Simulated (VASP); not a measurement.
Input of a VASP 6.6.1 run:

Contents of INCAR:

```
PREC = Accurate ; ENCUT = 600
EDIFF = 1E-7 ; ISMEAR = 0
SIGMA = 0.2 ; LREAL = False
LASPH = True ; NELM = 120
ALGO = Normal ; ISIF = 3
LWAVE = False ; LCHARG = False
GGA = PE ; IBRION = 2
NSW = 36 ; EDIFFG = -0.08
GGA_COMPAT = False ; NELMIN = 4
```

Contents of KPOINTS:

```
Automatic mesh
0
Gamma
  6 6 2
```

The input POSCAR:

```
Si4C
1.0
    2.8710346900      0.0000000000      0.0000000000
   -1.4355173400      2.4863889800      0.0000000000
    0.0000000000      0.0000000000      9.2317585900
Si C
4 1
Direct
    0.3333333300      0.6666666700      0.8658552800
    0.3333333300      0.6666666700      0.3767953500
    0.6666666700      0.3333333300      0.1341447200
    0.6666666700      0.3333333300      0.6232046500
    0.0000000000      0.0000000000      0.0000000000
```

Potentials or basis: VASP PAW PBE potentials, release 64 (Si, C).

Command:

```bash
$ cat potpaw_PBE.64/Si/POTCAR potpaw_PBE.64/C/POTCAR > POTCAR
$ mpirun -np 1 vasp_std > vasp.out
```

(1) Predict the relaxed cell.

(2) What does it give for the band gap on the k mesh?

(3) Predict the space group after relaxing (to 0.1 Å).

Results:

(1) a = 2.960 Å, b = 2.960 Å, c = 8.123 Å, α = 90.00°, β = 90.00°, γ = 120.00°.

(2) zero (bands 10 and 11 overlap by 7.79 eV).

(3) P-3m1 (No. 164).

Caveat: the k points lie up to 0.41 Å⁻¹ apart in the final cell, too coarse for converged energies and pressures of a metal.

Run time: the PBE cell relaxation behind this (5 atoms in its input) needed 4.7 min of wall time on one MPI rank of Intel Xeon 8481C. The host was shared with other jobs.
